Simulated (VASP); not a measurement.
# SiMo5 in VASP: single point with LDA

Aim: the single point of SiMo5 with LDA.

Everything below comes from runs of VASP 6.6.1. Logs are shortened: lines on timing, memory, paths and dates and some standing lists are left out, and cuts for length are marked.

### 1 The cell of the first run

The cell holds a slab with vacuum, 6 atoms: a = 3.111 Å, b = 3.111 Å, c = 25.223 Å, α = 90.00°, β = 90.00°, γ = 90.00°.

### 2 Single point, LDA

File INCAR:

```
PREC = Accurate
ENCUT = 400
EDIFF = 1E-6
ISMEAR = 0
SIGMA = 0.1
LREAL = False
LASPH = True
NELM = 120
ALGO = Normal
ISIF = 2
LWAVE = False
LCHARG = False
LDIPOL = True
IDIPOL = 3
DIPOL = 0.5 0.5 0.488
GGA = CA
NBANDS = 46
GGA_COMPAT = False
NELMDL = -8
```

File KPOINTS:

```
regular mesh
0
Gamma
  9 9 1
```

File POSCAR:

```
SiMo5
1.0
    3.1113246204      0.0000000000      0.0000000000
    0.0000000000      3.1113246204      0.0000000000
    0.0000000000      0.0000000000     25.2226492409
Mo Si
5 1
Direct
    0.5000000000      0.5000000000      0.3369986998
    0.0000000000      0.0000000000      0.3986758970
    0.5000000000      0.5000000000      0.4586756576
    0.0000000000      0.0000000000      0.5210873790
    0.5000000000      0.5000000000      0.5834113911
    0.0000000000      0.0000000000      0.6296117578
```

Potentials or basis: VASP PAW LDA potentials, release 64 (Mo_sv, Si).

Run with:

```
$ cat potpaw_LDA.64/Mo_sv/POTCAR potpaw_LDA.64/Si/POTCAR > POTCAR
$ mpirun -np 1 vasp_std > vasp.out
```

OUTCAR:

```text
PREC = Accurate
   ENCUT = 400
   EDIFF = 1E-6
   ISMEAR = 0
   LREAL = False
   LASPH = True
   NELM = 120
   ISIF = 2
   GGA = CA
   NELMDL = -8

 ion  position               nearest neighbor table
   1  0.500  0.500  0.337-   2 2.69   2 2.69   2 2.69   2 2.69   3 3.07
   2  0.000  0.000  0.399-   3 2.67   3 2.67   3 2.67   3 2.67   1 2.69   1 2.69   1 2.69   1 2.69
                             4 3.09
   3  0.500  0.500  0.459-   2 2.67   2 2.67   2 2.67   2 2.67   4 2.71   4 2.71   4 2.71   4 2.71
                             1 3.07   5 3.15
   4  0.000  0.000  0.521-   5 2.70   5 2.70   5 2.70   5 2.70   3 2.71   3 2.71   3 2.71   3 2.71
                             6 2.74   2 3.09
   5  0.500  0.500  0.583-   6 2.49   6 2.49   6 2.49   6 2.49   4 2.70   4 2.70   4 2.70   4 2.70
                             3 3.15
   6  0.000  0.000  0.630-   5 2.49   5 2.49   5 2.49   5 2.49   4 2.74

  LATTYP: Found a simple tetragonal cell.
 ALAT       =     3.1113246204
 C/A-ratio  =     8.1067237650

  Lattice vectors:

 A1 = (   3.1113246204,   0.0000000000,   0.0000000000)
 A2 = (   0.0000000000,   3.1113246204,   0.0000000000)
 A3 = (   0.0000000000,   0.0000000000,  25.2226492409)

Analysis of symmetry for initial positions (statically):
=====================================================================
 Subroutine PRICEL returns:
 Original cell was already a primitive cell.

 Routine SETGRP: Setting up the symmetry group for a
 simple tetragonal supercell.

 Subroutine GETGRP returns: Found  8 space group operations
 (whereof  8 operations were pure point group operations)
 out of a pool of 16 trial point group operations.

The static configuration has the point symmetry C_4v.

Analysis of symmetry for dynamics (positions and initial velocities):
=====================================================================
 Subroutine PRICEL returns:
 Original cell was already a primitive cell.

 Routine SETGRP: Setting up the symmetry group for a
 simple tetragonal supercell.

 Subroutine GETGRP returns: Found  8 space group operations
 (whereof  8 operations were pure point group operations)
 out of a pool of 16 trial point group operations.

The dynamic configuration has the point symmetry C_4v.

 Subroutine INISYM returns: Found  8 space group operations
 (whereof  8 operations are pure point group operations),
 and found     1 'primitive' translations

----------------------------------------------------------------------------------------

                                     Primitive cell
[... 100 lines left out ...]
   NELECT =      74.0000    total number of electrons
   NUPDOWN=      -1.0000    fix difference up-down
   EMIN   =  10.00;   EMAX   =-10.00  energy-range for DOS
   EFERMI =   0.00;   METHOD = LEGACY
   ISMEAR =     0;   SIGMA  =   0.10  broadening in eV -4-tet -1-fermi 0-gaus
   EFERMI_NEDOS =   21; number of points for ismear=-14 and -15
   IALGO  =     38    algorithm
   IMIX   =      4    mixing-type and parameters
     AMIX     =   0.40;   BMIX     =  1.00
     AMIX_MAG =   1.60;   BMIX_MAG =  1.00
  volume/ion in A,a.u.               =      40.69       274.62
  Fermi-wavevector in a.u.,A,eV,Ry     =   1.099660  2.078055 16.452863  1.209251
  Thomas-Fermi vector in A             =   2.236058
   LORBIT       =      0    0 simple, 1 ext, 2 COOP (PROOUT), +10 PAW based schemes
   GGA     = CA    functional components
   LHFCALC =     F    Hartree Fock is set to
   AEXX    =    0.0000 exact exchange contribution
   IVDW    =     0    specifies the selected vdW correction
   LEPSILON=     F    determine dielectric tensor
   LRPA    =     F    only Hartree local field effects (RPA)
 non-spin polarized calculation
 Gauss-broadening in eV      SIGMA  =   0.10
  energy-cutoff  :      400.00
  volume of cell :      244.16
 maximum number of plane-waves:      4468
   NGX = 11   NGY = 11   NGZ = 83

 dipolmoment           0.000000      0.000000     -0.009254 electrons x Angstroem

 number of electron      73.9999992 magnetization

 dipolmoment           0.000000      0.000000      0.007993 electrons x Angstroem

 Free energy of the ion-electron system (eV)
  ---------------------------------------------------
  ext. energy  EPLUGINS =         0.00000000
  ---------------------------------------------------
  free energy    TOTEN  =       -63.59092576 eV

  energy without entropy =      -63.55563238  energy(sigma->0) =      -63.57327907

 E-fermi :   1.8182     XC(G=0):  -5.7606

 val. band max:        1.7839902209   @ k =   0.0000   0.0000   0.0000
 cond. band min:       1.8289147631   @ k =   0.3333   0.2222   0.0000
 fundamental gap:      0.0449245422
 Fermi energy:         1.8182186072

 k-point     1 :       0.0000    0.0000    0.0000
  band No.  band energies     occupation
      1     -59.0309      2.00000
      2     -58.8439      2.00000
      3     -58.6653      2.00000
      4     -58.5562      2.00000
      5     -58.4310      2.00000
      6     -33.5346      2.00000
[... 724 lines left out ...]
     45       4.3312      0.00000
     46       4.4249      0.00000

------------------------ aborting loop because EDIFF is reached ----------------------------------------

 vacuum level on the upper side and lower side of the slab       (xc-potential included)        -0.088        -0.210

  FORCE on cell =-STRESS in cart. coord.  units (eV):
  Direction    XX          YY          ZZ          XY          YZ          ZX
  --------------------------------------------------------------------------------------
  -------------------------------------------------------------------------------------
  Total       -2.6387982     -2.6387982     -1.9771614      0.0000000      0.0000000      0.0000000
  in kB      -17.3155146    -17.3155146    -12.9739239      0.0000000      0.0000000      0.0000000
  external PRESSURE =     -15.8683177 kB  Pullay stress =       0.0000000 kB

 VOLUME and BASIS-vectors are now :
 -----------------------------------------------------------------------------
  energy-cutoff  :      400.00
  volume of cell :      244.16
      direct lattice vectors                 reciprocal lattice vectors
     3.111324620  0.000000000  0.000000000     0.321406514  0.000000000  0.000000000
     0.000000000  3.111324620  0.000000000     0.000000000  0.321406514  0.000000000
     0.000000000  0.000000000 25.222649241     0.000000000  0.000000000  0.039646906

 POSITION                                       TOTAL-FORCE (eV/Angst)
 -----------------------------------------------------------------------------------
      1.55566      1.55566      8.50000         0.000000      0.000000      1.286677
      0.00000      0.00000     10.05566         0.000000     -0.000000     -1.368350
      1.55566      1.55566     11.56902         0.000000     -0.000000      0.004835
      0.00000      0.00000     13.14320         0.000000     -0.000000      0.002101
      1.55566      1.55566     14.71518         0.000000      0.000000      0.026422
      0.00000      0.00000     15.88048        -0.000000     -0.000000      0.048315
 -----------------------------------------------------------------------------------
    total drift:                                0.000000      0.000000     -0.000941

  FREE ENERGIE OF THE ION-ELECTRON SYSTEM (eV)
  ---------------------------------------------------
  free  energy   TOTEN  =       -63.5909257570 eV

  energy  without entropy=      -63.5556323842  energy(sigma->0) =      -63.57327907

 vacuum level on the upper side and lower side of the slab         6.215         6.103
```

OSZICAR:

```text
N       E                     dE             d eps       ncg     rms          rms(c)
DAV:   1     0.667154245204E+03    0.66715E+03   -0.42286E+04  1836   0.119E+03
DAV:   2    -0.449426460828E+02   -0.71210E+03   -0.69468E+03  1552   0.410E+02
DAV:   3    -0.682335907995E+02   -0.23291E+02   -0.22494E+02  1802   0.655E+01
DAV:   4    -0.688866360052E+02   -0.65305E+00   -0.64673E+00  1804   0.905E+00
[... 27 lines left out ...]
DAV:  32    -0.635909133512E+02   -0.11109E-04   -0.11932E-06  1064   0.302E-03    0.221E-03
DAV:  33    -0.635909197320E+02   -0.63808E-05   -0.30542E-07   984   0.173E-03    0.171E-03
DAV:  34    -0.635909240069E+02   -0.42749E-05   -0.52448E-07   958   0.254E-03    0.194E-03
DAV:  35    -0.635909254600E+02   -0.14531E-05   -0.13259E-07   904   0.136E-03    0.858E-04
DAV:  36    -0.635909257570E+02   -0.29700E-06   -0.29878E-08   810   0.762E-04
   1 F= -.63590926E+02 E0= -.63573279E+02  d E =-.352934E-01
```

Wall time 7.3 min (1 thread of Intel Xeon (Emerald Rapids), shared host); peak memory 0.25 GiB.

Results:

* Free energy: -63.5909 eV
* Largest force: 1.368 eV/Å
* Band gap on the k mesh: zero (bands 37 and 38 overlap by 1.05 eV)

Forces on the atoms (eV/Å):
```
Mo   0.000  0.000  1.287
Mo   0.000  0.000 -1.368
Mo   0.000  0.000  0.005
Mo   0.000  0.000  0.002
Mo   0.000  0.000  0.026
Si   0.000  0.000  0.048
```

The gap in the log of VASP goes by the Fermi energy; the results here count the filled bands.